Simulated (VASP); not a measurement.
# GeC2N4 (Pm) in VASP: notebook

GeC2N4 is run at these levels: PBE, r2SCAN; tasks: single point.

Program: VASP 6.6.1. These are calculated values, not measurements. Logs are shortened: lines on timing, memory, paths and dates and some standing lists are left out, and cuts for length are marked.

## (1) The cell of the first run

Symmetry: Pm, No. 6, monoclinic system. Conventional cell: a = 6.758 Å, b = 2.656 Å, c = 6.799 Å, α = 90.00°, β = 114.92°, γ = 90.00°. Ge (site symmetry m) has 4 N at 1.71 to 1.80 Å within 2.3 Å. Within 2.3 Å of Ge (site symmetry m) lie 5 N at 1.75 to 2.27 Å. Within 1.9 Å of C (site symmetry m) lie 4 N at 1.46 to 1.54 Å. C (site symmetry m) has 4 N at 1.36 to 1.63 Å within 1.8 Å. Within 1.9 Å of C (site symmetry m) lie 4 N at 1.44 to 1.62 Å. Within 2.0 Å of C (site symmetry m) lie 4 N at 1.51 to 1.62 Å. N (site symmetry m) has 2 C at 1.43 to 1.44 Å and 1 Ge at 1.80 Å within 1.9 Å. Within 1.9 Å of N (site symmetry m) lie 2 C at 1.46 to 1.53 Å and 1 Ge at 1.84 Å.

## (2) Single point, PBE

The input, INCAR:

```
SYSTEM = GeC2N4
PREC     = Accurate       ! precision mode
ENCUT    = 910            ! plane-wave cutoff, eV
EDIFF    = 1E-6           ! SCF threshold, eV
ISMEAR   = -1             ! smearing method
SIGMA    = 0.02           ! smearing width, eV
LREAL    = .False.        ! projectors in reciprocal space
LASPH    = .True.         ! aspherical terms in the spheres
NELM     = 120            ! most SCF steps
ALGO     = Normal         ! electronic algorithm
ISIF     = 2              ! what is computed and relaxed
LWAVE    = .False.        ! write WAVECAR
LCHARG   = .False.        ! write CHGCAR
GGA      = PE             ! functional
NBANDS   = 55             ! bands
GGA_COMPAT= .False.
```

The input, KPOINTS:

```
regular mesh
0
Gamma
  4 10 4
  0 0 0
```

The input, POSCAR:

```
GeC2N4
1.0
    7.2920455160      0.0000000000      0.0235634114
    0.0000000000      2.6562092628      0.0000000000
   -3.6259291467      0.0000000000      5.7025215226
Ge C N
2 4 8
Direct
    0.5798447526      0.5000000000      0.7989416848
    0.8476674662      0.0000000000      0.2635289982
    0.7888775445      0.0000000000      0.6061235227
    0.2211743411      0.5000000000      0.3991772898
    0.1724374203      0.5000000000      0.7588408409
    0.4008761703      0.0000000000      0.1927292715
    0.2873747529      0.5000000000      0.6398045999
    0.6484917715      0.0000000000      0.3516491105
    0.7712613377      0.5000000000      0.7099556639
    0.6206961676      0.0000000000      0.9769464951
    0.0212850675      0.0000000000      0.6595960780
    1.0023236633      0.5000000000      0.2443780817
    0.3309390319      0.0000000000      0.3662189788
    0.3067505127      0.5000000000      0.0321093843
```

Potentials or basis: VASP PAW PBE potentials, release 64 (Ge_d, C_h, N_h).

Run with:

```bash
$ cat potpaw_PBE.64/Ge_d/POTCAR potpaw_PBE.64/C_h/POTCAR potpaw_PBE.64/N_h/POTCAR > POTCAR
$ mpirun -np 1 vasp_std > vasp.out
```

OUTCAR:

```text
SYSTEM = GeC2N4
   PREC = Accurate
   ENCUT = 910
   EDIFF = 1E-6
   ISMEAR = -1
   LREAL = .False.
   LASPH = .True.
   NELM = 120
   ISIF = 2
   GGA = PE

 ion  position               nearest neighbor table
   1  0.580  0.500  0.799-  10 1.71  10 1.71   9 1.79   7 1.80
   2  0.848  0.000  0.264-  10 1.75  12 1.79  12 1.79   8 1.84
   3  0.789  0.000  0.606-   8 1.46
   4  0.221  0.500  0.399-  12 1.36   7 1.43
   5  0.172  0.500  0.759-   7 1.44
   6  0.401  0.000  0.193-  13 1.51
   7  0.287  0.500  0.640-   4 1.43   5 1.44   1 1.80
   8  0.648  0.000  0.352-   3 1.46   2 1.84
   9  0.771  0.500  0.710-   1 1.79
  10  0.621  0.000  0.977-   1 1.71   1 1.71   2 1.75
  11  0.021  0.000  0.660-
  12  0.002  0.500  0.244-   4 1.36   2 1.79   2 1.79
  13  0.331  0.000  0.366-   6 1.51
  14  0.307  0.500  0.032-

  LATTYP: Found a simple monoclinic cell.
 ALAT       =     6.7576707446
 B/A-ratio  =     0.3930658008
 C/A-ratio  =     1.0061382865
 COS(beta)  =    -0.4213612731

  Lattice vectors:

 A1 = (  -3.6259291467,   0.0000000000,   5.7025215226)
 A2 = (   0.0000000000,   2.6562092628,   0.0000000000)
 A3 = (  -3.6661163693,   0.0000000000,  -5.7260849340)

Analysis of symmetry for initial positions (statically):
=====================================================================
 Subroutine PRICEL returns:
 Original cell was already a primitive cell.

 Routine SETGRP: Setting up the symmetry group for a
 simple monoclinic supercell.

 Subroutine GETGRP returns: Found  2 space group operations
 (whereof  2 operations were pure point group operations)
 out of a pool of  4 trial point group operations.

The static configuration has the point symmetry C_1h.

Analysis of symmetry for dynamics (positions and initial velocities):
=====================================================================
 Subroutine PRICEL returns:
 Original cell was already a primitive cell.

 Routine SETGRP: Setting up the symmetry group for a
 simple monoclinic supercell.

 Subroutine GETGRP returns: Found  2 space group operations
 (whereof  2 operations were pure point group operations)
 out of a pool of  4 trial point group operations.

The dynamic configuration has the point symmetry C_1h.

 Subroutine INISYM returns: Found  2 space group operations
 (whereof  2 operations are pure point group operations),
 and found     1 'primitive' translations

----------------------------------------------------------------------------------------

                                     Primitive cell

  volume of cell :     110.6802

  direct lattice vectors                    reciprocal lattice vectors
     7.292045516  0.000000000  0.023563411     0.136854542  0.000000000  0.087018500
     0.000000000  2.656209263  0.000000000     0.000000000  0.376476362  0.000000000
    -3.625929147  0.000000000  5.702521523    -0.000565497  0.000000000  0.175001452

  length of vectors
     7.292083587  2.656209263  6.757670745     0.162177018  0.376476362  0.175002366

  position of ions in fractional coordinates (direct lattice)
     0.579844753  0.500000000  0.798941685
     0.847667466  0.000000000  0.263528998
     0.788877544  0.000000000  0.606123523
     0.221174341  0.500000000  0.399177290
     0.172437420  0.500000000  0.758840841
     0.400876170  0.000000000  0.192729271
     0.287374753  0.500000000  0.639804600
     0.648491771  0.000000000  0.351649110
     0.771261338  0.500000000  0.709955664
     0.620696168  0.000000000  0.976946495
     0.021285068  0.000000000  0.659596078
     0.002323663  0.500000000  0.244378082
     0.330939032  0.000000000  0.366218979
     0.306750513  0.500000000  0.032109384

  ion indices of the primitive-cell ions
   primitive index   ion index
                 1           1
                 2           2
                 3           3
                 4           4
                 5           5
                 6           6
                 7           7
                 8           8
                 9           9
                10          10
                11          11
                12          12
                13          13
                14          14

----------------------------------------------------------------------------------------

 KPOINTS: regular mesh

Automatic generation of k-mesh.
 Grid dimensions read from file:
 generate k-points for:    4   10    4

 Generating k-lattice:

  Cartesian coordinates                     Fractional coordinates (reciprocal lattice)
     0.034213635  0.000000000  0.021754625     0.250000000  0.000000000 -0.000000000
     0.000000000  0.037647636  0.000000000     0.000000000  0.100000000  0.000000000
    -0.000141374  0.000000000  0.043750363     0.000000000  0.000000000  0.250000000

  Length of vectors
     0.040544254  0.037647636  0.043750591

  Shift w.r.t. Gamma in fractional coordinates (k-lattice)
     0.000000000  0.000000000  0.000000000

 Subroutine IBZKPT returns following result:
 ===========================================

 Found     60 irreducible k-points:

 Following reciprocal coordinates:
            Coordinates               Weight
  0.000000  0.000000  0.000000      1.000000
  0.250000  0.000000 -0.000000      2.000000
  0.500000  0.000000 -0.000000      1.000000
  0.000000  0.100000  0.000000      2.000000
  0.250000  0.100000 -0.000000      4.000000
  0.500000  0.100000 -0.000000      2.000000
[... 16 lines left out ...]
  0.000000  0.100000  0.250000      4.000000
  0.250000  0.100000  0.250000      4.000000
 [... further k-points ...]
   k-points           NKPTS =     60   k-points in BZ     NKDIM =     60   number of bands    NBANDS=     55
   number of dos      NEDOS =    301   number of ions     NIONS =     14
   total plane-waves  NPLWV = 141120
   dimension x,y,z NGX =    72 NGY =   28 NGZ =   70
   dimension x,y,z NGXF=   144 NGYF=   56 NGZF=  140
   ions per type =               2   4   8
   NGX,Y,Z   is equivalent  to a cutoff of  16.41, 17.52, 17.22 a.u.
   NGXF,Y,Z  is equivalent  to a cutoff of  32.83, 35.05, 34.44 a.u.
 SYSTEM =  GeC2N4
   PREC   = accura    normal or accurate (medium, high low for compatibility)
   ISTART =      0    job   : 0-new  1-cont  2-samecut
   ICHARG =      2    charge: 1-file 2-atom 10-const
   ISPIN  =      1    spin polarized calculation?
   LNONCOLLINEAR =      F non collinear calculations
   LSORBIT =      F    spin-orbit coupling
   LASPH  =      T    aspherical Exc in radial PAW
   ENCUT  =  910.0 eV  66.88 Ry    8.18 a.u.  17.94  6.53 16.62*2*pi/ulx,y,z
   NELM   =    120;   NELMIN=  2; NELMDL= -5     # of ELM steps
   EDIFF  = 0.1E-05   stopping-criterion for ELM
   LREAL  =      F    real-space projection
[... 7 lines left out ...]
   TEBEG  =    0.0;   TEEND  =   0.0 temperature during run
   PSTRESS=    0.0 pullay stress
   NELECT =      84.0000    total number of electrons
   NUPDOWN=      -1.0000    fix difference up-down
   EMIN   =  10.00;   EMAX   =-10.00  energy-range for DOS
   EFERMI =   0.00;   METHOD = LEGACY
   ISMEAR =    -1;   SIGMA  =   0.02  broadening in eV -4-tet -1-fermi 0-gaus
   EFERMI_NEDOS =   21; number of points for ismear=-14 and -15
   IALGO  =     38    algorithm
   IMIX   =      4    mixing-type and parameters
     AMIX     =   0.40;   BMIX     =  1.00
     AMIX_MAG =   1.60;   BMIX_MAG =  1.00
  volume/ion in A,a.u.               =       7.91        53.35
  Fermi-wavevector in a.u.,A,eV,Ry     =   1.493291  2.821912 30.339897  2.229919
  Thomas-Fermi vector in A             =   2.605711
   LORBIT       =      0    0 simple, 1 ext, 2 COOP (PROOUT), +10 PAW based schemes
   GGA     = PE    functional components
   LHFCALC =     F    Hartree Fock is set to
   AEXX    =    0.0000 exact exchange contribution
   IVDW    =     0    specifies the selected vdW correction
   LEPSILON=     F    determine dielectric tensor
   LRPA    =     F    only Hartree local field effects (RPA)
 non-spin polarized calculation
  energy-cutoff  :      910.00
  volume of cell :      110.68
 maximum number of plane-waves:      6940
   NGX = 35   NGY = 13   NGZ = 33

 number of electron      84.0000001 magnetization

 Free energy of the ion-electron system (eV)
  ---------------------------------------------------
  ext. energy  EPLUGINS =         0.00000000
  ---------------------------------------------------
  free energy    TOTEN  =      -101.48508539 eV

  energy without entropy =     -101.48508539  energy(sigma->0) =     -101.48508539

 E-fermi :   8.7015     XC(G=0): -12.2112

 val. band max:        8.2203654955   @ k =   0.0000   0.0000   0.0000
 cond. band min:      10.1382829538   @ k =   0.0000   0.0000   0.0000
 fundamental gap:      1.9179174583
 Fermi energy:         8.7014789497

 k-point     1 :       0.0000    0.0000    0.0000
  band No.  band energies     occupation
      1     -16.7998      2.00000
      2     -16.5281      2.00000
      3     -16.4435      2.00000
      4     -16.4429      2.00000
      5     -16.3985      2.00000
      6     -16.3394      2.00000
[... 46 lines left out ...]
     53      15.2335      0.00000
     54      16.2966      0.00000

 k-point     2 :       0.2500    0.0000   -0.0000
  band No.  band energies     occupation
      1     -16.7996      2.00000
      2     -16.5278      2.00000
      3     -16.4443      2.00000
      4     -16.4429      2.00000
      5     -16.3985      2.00000
      6     -16.3401      2.00000
[... 46 lines left out ...]
     53      15.2532      0.00000
     54      16.4320      0.00000
[... 1195 lines left out ...]
     53      15.5715      0.00000
     54      16.0026      0.00000

 k-point    24 :       0.2500    0.1000    0.2500
  band No.  band energies     occupation
      1     -16.7756      2.00000
      2     -16.5177      2.00000
      3     -16.4663      2.00000
      4     -16.4283      2.00000
      5     -16.4073      2.00000
      6     -16.3376      2.00000
[... 46 lines left out ...]
     53      15.7481      0.00000
     54      16.2773      0.00000

 [... further k-points ...]

 [bands above 54 left out]

------------------------ aborting loop because EDIFF is reached ----------------------------------------

  FORCE on cell =-STRESS in cart. coord.  units (eV):
  Direction    XX          YY          ZZ          XY          YZ          ZX
  --------------------------------------------------------------------------------------
  -------------------------------------------------------------------------------------
  Total        4.4020199      3.3503180      3.5533017      0.0000000      0.0000000      0.0229084
  in kB       63.7224663     48.4983104     51.4366480      0.0000000      0.0000000      0.3316162
  external PRESSURE =      54.5524749 kB  Pullay stress =       0.0000000 kB

 VOLUME and BASIS-vectors are now :
 -----------------------------------------------------------------------------
  energy-cutoff  :      910.00
  volume of cell :      110.68
      direct lattice vectors                 reciprocal lattice vectors
     7.292045516  0.000000000  0.023563411     0.136854542  0.000000000  0.087018500
     0.000000000  2.656209263  0.000000000     0.000000000  0.376476362  0.000000000
    -3.625929147  0.000000000  5.702521523    -0.000565497  0.000000000  0.175001452

 POSITION                                       TOTAL-FORCE (eV/Angst)
 -----------------------------------------------------------------------------------
      1.33135      1.32810      4.56965         0.179219      0.000000     -0.216083
      5.22569      0.00000      1.52275        -0.016615      0.000000      0.170376
      3.55477      0.00000      3.47502        -0.026449      0.000000      0.074744
      0.16542      1.32810      2.28153         0.189766      0.000000      0.044490
     -1.49408      1.32810      4.33137        -0.032648      0.000000      0.123838
      2.22438      0.00000      1.10849         0.049516      0.000000     -0.054072
     -0.22434      1.32810      3.65527        -0.315538      0.000000     -0.085815
      3.45378      0.00000      2.02057        -0.352041      0.000000     -0.024485
      3.04982      1.32810      4.06671         0.311370      0.000000     -0.024010
      0.98381      0.00000      5.58568        -0.313129      0.000000      0.139037
     -2.23644      0.00000      3.76186        -0.004063      0.000000      0.105403
     -0.86915      1.32810      1.39363         0.312433      0.000000     -0.196999
      1.08534      0.00000      2.09617         0.019740      0.000000     -0.011051
      2.12041      1.32810      0.19033        -0.001562      0.000000     -0.045372
 -----------------------------------------------------------------------------------
    total drift:                               -0.000318      0.000000      0.000191

  FREE ENERGIE OF THE ION-ELECTRON SYSTEM (eV)
  ---------------------------------------------------
  free  energy   TOTEN  =      -101.4850853878 eV

  energy  without entropy=     -101.4850853878  energy(sigma->0) =     -101.48508539
```

It took 14 min on 1 thread of Intel Xeon Platinum 8559C (Emerald Rapids), shared host; peak memory 0.8 GiB.

What came out:

```yaml
Free_energy: -101.4851 eV
Pressure: 5.5 GPa
Largest_force: 0.369 eV/Å
Band_gap_on_the_k_mesh: 1.92 eV
```

Forces in eV/Å, atoms in the order of the input:
```
Ge   0.179  0.000 -0.216
Ge  -0.017  0.000  0.170
C   -0.026  0.000  0.075
C    0.190  0.000  0.044
C   -0.033  0.000  0.124
C    0.050  0.000 -0.054
N   -0.316  0.000 -0.086
N   -0.352  0.000 -0.024
N    0.311  0.000 -0.024
N   -0.313  0.000  0.139
N   -0.004  0.000  0.105
N    0.312  0.000 -0.197
N    0.020  0.000 -0.011
N   -0.002  0.000 -0.045
```

Caveat: the cutoff is under 1.25 times the usual one of these potentials, so pressure, stress and relaxed cells hold a basis-set (Pulay) error; the cell stands under pressure. A k mesh can miss the band edges.

(Part 1 of 2 ends here.)
